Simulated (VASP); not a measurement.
# SrCl2 (Fm-3m) in VASP: notebook

SrCl2 is run at these levels: PBE, LDA, r2SCAN; tasks: single point.

Everything below comes from runs of VASP 6.6.1. Logs are shortened: lines on timing, memory, paths and dates and some standing lists are left out, and cuts for length are marked.

### Step 1. The cell of the first run

The structure is cubic, space group Fm-3m (No. 225). The conventional cell has a = 6.995 Å, b = 6.995 Å, c = 6.995 Å, α = 90.00°, β = 90.00°, γ = 90.00°. Sr (site symmetry m-3m) has 8 Cl at 3.03 Å within 4.0 Å. Within 4.0 Å of Cl (site symmetry -43m) lie 4 Sr at 3.03 Å and 6 Cl at 3.50 Å.

### Step 2. Single point, PBE

INCAR

```
SYSTEM = SrCl2
PREC = Accurate ; ENCUT = 520
EDIFF = 1E-7 ; ISMEAR = 0
SIGMA = 0.01 ; LREAL = .False.
LASPH = .True. ; NELM = 100
ALGO = Normal ; ISIF = 2
LWAVE = .False. ; LCHARG = .True.
GGA = PE ; LELF = .True.
LVHAR = .True. ; NBANDS = 19
```

KPOINTS

```
regular mesh
0
Gamma
  4 4 4
  0 0 0
```

POSCAR

```
SrCl2
1.0
    0.0000000000      3.4976509436      3.4976509436
    3.4976509436      0.0000000000      3.4976509436
    3.4976509436      3.4976509436      0.0000000000
Sr Cl
1 2
Direct
    0.0000000000      0.0000000000      0.0000000000
    0.2500000000      0.2500000000      0.2500000000
    0.7500000000      0.7500000000      0.7500000000
```

Potentials or basis: VASP PAW PBE potentials, release 64 (Sr_sv, Cl).

Started as:

```
> cat potpaw_PBE.64/Sr_sv/POTCAR potpaw_PBE.64/Cl/POTCAR > POTCAR
> mpirun -np 1 vasp_std > vasp.out
```

OUTCAR:

```text
SYSTEM = SrCl2
   PREC = Accurate
   ENCUT = 520
   EDIFF = 1E-7
   ISMEAR = 0
   LREAL = .False.
   LASPH = .True.
   NELM = 100
   ISIF = 2
   GGA = PE

 ion  position               nearest neighbor table
   1  0.000  0.000  0.000-   3 3.03   3 3.03   3 3.03   2 3.03   3 3.03   2 3.03   2 3.03   2 3.03

   2  0.250  0.250  0.250-   1 3.03   1 3.03   1 3.03   1 3.03
   3  0.750  0.750  0.750-   1 3.03   1 3.03   1 3.03   1 3.03

  LATTYP: Found a face centered cubic cell.
 ALAT       =     6.9953018872

  Lattice vectors:

 A1 = (   0.0000000000,   3.4976509436,   3.4976509436)
 A2 = (   3.4976509436,   0.0000000000,   3.4976509436)
 A3 = (   3.4976509436,   3.4976509436,   0.0000000000)

Analysis of symmetry for initial positions (statically):
=====================================================================
 Subroutine PRICEL returns:
 Original cell was already a primitive cell.

 Routine SETGRP: Setting up the symmetry group for a
 face centered cubic supercell.

 Subroutine GETGRP returns: Found 48 space group operations
 (whereof 48 operations were pure point group operations)
 out of a pool of 48 trial point group operations.

The static configuration has the point symmetry O_h .

Analysis of symmetry for dynamics (positions and initial velocities):
=====================================================================
 Subroutine PRICEL returns:
 Original cell was already a primitive cell.

 Routine SETGRP: Setting up the symmetry group for a
 face centered cubic supercell.

 Subroutine GETGRP returns: Found 48 space group operations
 (whereof 48 operations were pure point group operations)
 out of a pool of 48 trial point group operations.

The dynamic configuration has the point symmetry O_h .

 Subroutine INISYM returns: Found 48 space group operations
 (whereof 48 operations are pure point group operations),
 and found     1 'primitive' translations

----------------------------------------------------------------------------------------

                                     Primitive cell

  volume of cell :      85.5775

  direct lattice vectors                    reciprocal lattice vectors
     0.000000000  3.497650944  3.497650944    -0.142953087  0.142953087  0.142953087
     3.497650944  0.000000000  3.497650944     0.142953087 -0.142953087  0.142953087
     3.497650944  3.497650944  0.000000000     0.142953087  0.142953087 -0.142953087

  length of vectors
     4.946425401  4.946425401  4.946425401     0.247602010  0.247602010  0.247602010

  position of ions in fractional coordinates (direct lattice)
     0.000000000  0.000000000  0.000000000
     0.250000000  0.250000000  0.250000000
     0.750000000  0.750000000  0.750000000

  ion indices of the primitive-cell ions
   primitive index   ion index
                 1           1
                 2           2
                 3           3

----------------------------------------------------------------------------------------

 KPOINTS: regular mesh

Automatic generation of k-mesh.
 Grid dimensions read from file:
 generate k-points for:    4    4    4

 Generating k-lattice:

  Cartesian coordinates                     Fractional coordinates (reciprocal lattice)
    -0.035738272  0.035738272  0.035738272     0.250000000  0.000000000  0.000000000
     0.035738272 -0.035738272  0.035738272     0.000000000  0.250000000  0.000000000
     0.035738272  0.035738272 -0.035738272     0.000000000  0.000000000  0.250000000

  Length of vectors
     0.061900502  0.061900502  0.061900502

  Shift w.r.t. Gamma in fractional coordinates (k-lattice)
     0.000000000  0.000000000  0.000000000

 Subroutine IBZKPT returns following result:
 ===========================================

 Found      8 irreducible k-points:

 Following reciprocal coordinates:
            Coordinates               Weight
  0.000000  0.000000  0.000000      1.000000
  0.250000  0.000000  0.000000      8.000000
  0.500000  0.000000  0.000000      4.000000
  0.250000  0.250000  0.000000      6.000000
  0.500000  0.250000  0.000000     24.000000
 -0.250000  0.250000  0.000000     12.000000
  0.500000  0.500000  0.000000      3.000000
 -0.250000  0.500000  0.250000      6.000000
   k-points           NKPTS =      8   k-points in BZ     NKDIM =      8   number of bands    NBANDS=     19
   number of dos      NEDOS =    301   number of ions     NIONS =      3
   total plane-waves  NPLWV =  64000
   dimension x,y,z NGX =    40 NGY =   40 NGZ =   40
   dimension x,y,z NGXF=    80 NGYF=   80 NGZF=   80
   ions per type =               1   2
   NGX,Y,Z   is equivalent  to a cutoff of  13.44, 13.44, 13.44 a.u.
   NGXF,Y,Z  is equivalent  to a cutoff of  26.89, 26.89, 26.89 a.u.
 SYSTEM =  SrCl2
   PREC   = accura    normal or accurate (medium, high low for compatibility)
   ISTART =      0    job   : 0-new  1-cont  2-samecut
   ICHARG =      2    charge: 1-file 2-atom 10-const
   ISPIN  =      1    spin polarized calculation?
   LNONCOLLINEAR =      F non collinear calculations
   LSORBIT =      F    spin-orbit coupling
   LASPH  =      T    aspherical Exc in radial PAW
   ENCUT  =  520.0 eV  38.22 Ry    6.18 a.u.   9.20  9.20  9.20*2*pi/ulx,y,z
   NELM   =    100;   NELMIN=  2; NELMDL= -5     # of ELM steps
   EDIFF  = 0.1E-06   stopping-criterion for ELM
   LREAL  =      F    real-space projection
   EDIFFG = 0.1E-05   stopping-criterion for IOM
   NSW    =      0    number of steps for IOM
   IBRION =     -1    ionic relax: 0-MD 1-quasi-New 2-CG
   NFREE  =      0    steps in history (QN), initial steepest desc. (CG)
   ISIF   =      2    stress and relaxation
   ISYM   =      2    0-nonsym 1-usesym 2-fastsym
   POTIM  = 0.5000    time-step for ionic-motion
   TEBEG  =    0.0;   TEEND  =   0.0 temperature during run
   PSTRESS=    0.0 pullay stress
   NELECT =      24.0000    total number of electrons
   NUPDOWN=      -1.0000    fix difference up-down
   EMIN   =  10.00;   EMAX   =-10.00  energy-range for DOS
   EFERMI =   0.00;   METHOD = LEGACY
   ISMEAR =     0;   SIGMA  =   0.01  broadening in eV -4-tet -1-fermi 0-gaus
   EFERMI_NEDOS =   21; number of points for ismear=-14 and -15
   IALGO  =     38    algorithm
   IMIX   =      4    mixing-type and parameters
     AMIX     =   0.40;   BMIX     =  1.00
     AMIX_MAG =   1.60;   BMIX_MAG =  1.00
  volume/ion in A,a.u.               =      28.53       192.50
  Fermi-wavevector in a.u.,A,eV,Ry     =   1.071582  2.024997 15.623409  1.148288
  Thomas-Fermi vector in A             =   2.207327
   LORBIT       =      0    0 simple, 1 ext, 2 COOP (PROOUT), +10 PAW based schemes
   GGA     = PE    functional components
   LHFCALC =     F    Hartree Fock is set to
   AEXX    =    0.0000 exact exchange contribution
   IVDW    =     0    specifies the selected vdW correction
   LEPSILON=     F    determine dielectric tensor
   LRPA    =     F    only Hartree local field effects (RPA)
 non-spin polarized calculation
 Gauss-broadening in eV      SIGMA  =   0.01
  energy-cutoff  :      520.00
  volume of cell :       85.58
 maximum number of plane-waves:      2332
 NGX is ok and might be reduce to    40

 number of electron      24.0000002 magnetization

 Free energy of the ion-electron system (eV)
  ---------------------------------------------------
  ext. energy  EPLUGINS =         0.00000000
  ---------------------------------------------------
  free energy    TOTEN  =       -12.78641783 eV

  energy without entropy =      -12.78641783  energy(sigma->0) =      -12.78641783

 E-fermi :   0.1602     XC(G=0):  -8.2485

 val. band max:        0.1004848826   @ k =   0.5000   0.5000   0.0000
 cond. band min:       5.4077231108   @ k =   0.0000   0.0000   0.0000
 fundamental gap:      5.3072382282
 Fermi energy:         0.1601754043

 k-point     1 :       0.0000    0.0000    0.0000
  band No.  band energies     occupation
      1     -32.8130      2.00000
      2     -14.8011      2.00000
      3     -14.8011      2.00000
      4     -14.8011      2.00000
      5     -13.1801      2.00000
      6     -12.3464      2.00000
[... 11 lines left out ...]
     18       9.1224      0.00000
     19       9.3668      0.00000

 k-point     2 :       0.2500    0.0000    0.0000
  band No.  band energies     occupation
      1     -32.8115      2.00000
      2     -14.9539      2.00000
      3     -14.8077      2.00000
      4     -14.8077      2.00000
      5     -12.9139      2.00000
      6     -12.4451      2.00000
[... 11 lines left out ...]
     18       8.6996      0.00000
     19       9.6691      0.00000

 k-point     3 :       0.5000    0.0000    0.0000
  band No.  band energies     occupation
      1     -32.8099      2.00000
      2     -15.0708      2.00000
      3     -14.8143      2.00000
      4     -14.8143      2.00000
      5     -12.7886      2.00000
      6     -12.4269      2.00000
[... 11 lines left out ...]
     18       8.6836      0.00000
     19       8.8236      0.00000

 k-point     4 :       0.2500    0.2500    0.0000
  band No.  band energies     occupation
      1     -32.8110      2.00000
      2     -14.9888      2.00000
      3     -14.8169      2.00000
      4     -14.8169      2.00000
      5     -12.7998      2.00000
      6     -12.4998      2.00000
[... 11 lines left out ...]
     18       8.5252      0.00000
     19       9.1518      0.00000

 k-point     5 :       0.5000    0.2500    0.0000
  band No.  band energies     occupation
      1     -32.8094      2.00000
      2     -15.0498      2.00000
      3     -14.8869      2.00000
      4     -14.8235      2.00000
      5     -12.6330      2.00000
      6     -12.5067      2.00000
[... 11 lines left out ...]
     18       8.9696      0.00000
     19       9.7233      0.00000

 k-point     6 :      -0.2500    0.2500    0.0000
  band No.  band energies     occupation
      1     -32.8099      2.00000
      2     -14.9988      2.00000
      3     -14.9043      2.00000
      4     -14.8144      2.00000
      5     -12.6737      2.00000
      6     -12.5193      2.00000
[... 11 lines left out ...]
     18       8.6010      0.00000
     19       9.9597      0.00000

 k-point     7 :       0.5000    0.5000    0.0000
  band No.  band energies     occupation
      1     -32.8089      2.00000
      2     -15.1294      2.00000
      3     -14.8326      2.00000
      4     -14.8326      2.00000
      5     -12.6430      2.00000
      6     -12.4481      2.00000
[... 11 lines left out ...]
     18       8.7316      0.00000
     19       9.9535      0.00000

 k-point     8 :      -0.2500    0.5000    0.2500
  band No.  band energies     occupation
      1     -32.8089      2.00000
      2     -14.9890      2.00000
      3     -14.9890      2.00000
      4     -14.8330      2.00000
      5     -12.5377      2.00000
      6     -12.5377      2.00000
[... 11 lines left out ...]
     18       9.5339      0.00000
     19      10.7111      0.00000

------------------------ aborting loop because EDIFF is reached ----------------------------------------

  FORCE on cell =-STRESS in cart. coord.  units (eV):
  Direction    XX          YY          ZZ          XY          YZ          ZX
  --------------------------------------------------------------------------------------
  -------------------------------------------------------------------------------------
  Total        0.4137652      0.4137652      0.4137652      0.0000000      0.0000000      0.0000000
  in kB        7.7464926      7.7464926      7.7464926      0.0000000      0.0000000      0.0000000
  external PRESSURE =       7.7464926 kB  Pullay stress =       0.0000000 kB

 VOLUME and BASIS-vectors are now :
 -----------------------------------------------------------------------------
  energy-cutoff  :      520.00
  volume of cell :       85.58
      direct lattice vectors                 reciprocal lattice vectors
     0.000000000  3.497650944  3.497650944    -0.142953087  0.142953087  0.142953087
     3.497650944  0.000000000  3.497650944     0.142953087 -0.142953087  0.142953087
     3.497650944  3.497650944  0.000000000     0.142953087  0.142953087 -0.142953087

 POSITION                                       TOTAL-FORCE (eV/Angst)
 -----------------------------------------------------------------------------------
      0.00000      0.00000      0.00000         0.000000      0.000000      0.000000
      1.74883      1.74883      1.74883         0.000000      0.000000      0.000000
      5.24648      5.24648      5.24648        -0.000000     -0.000000     -0.000000
 -----------------------------------------------------------------------------------
    total drift:                               -0.000000     -0.000000      0.000000

  FREE ENERGIE OF THE ION-ELECTRON SYSTEM (eV)
  ---------------------------------------------------
  free  energy   TOTEN  =       -12.7864178266 eV

  energy  without entropy=      -12.7864178266  energy(sigma->0) =      -12.78641783
```

It took 23 s on 1 thread of Intel Xeon Platinum 8375C at 2.90GHz (Ice Lake), shared host; peak memory 0.22 GiB.

Results:

```yaml
Free_energy: -12.7864 eV
Pressure: 0.8 GPa
Band_gap_on_the_k_mesh: 5.31 eV (least direct gap 5.51 eV)
```

(Part 1 of 2 ends here.)
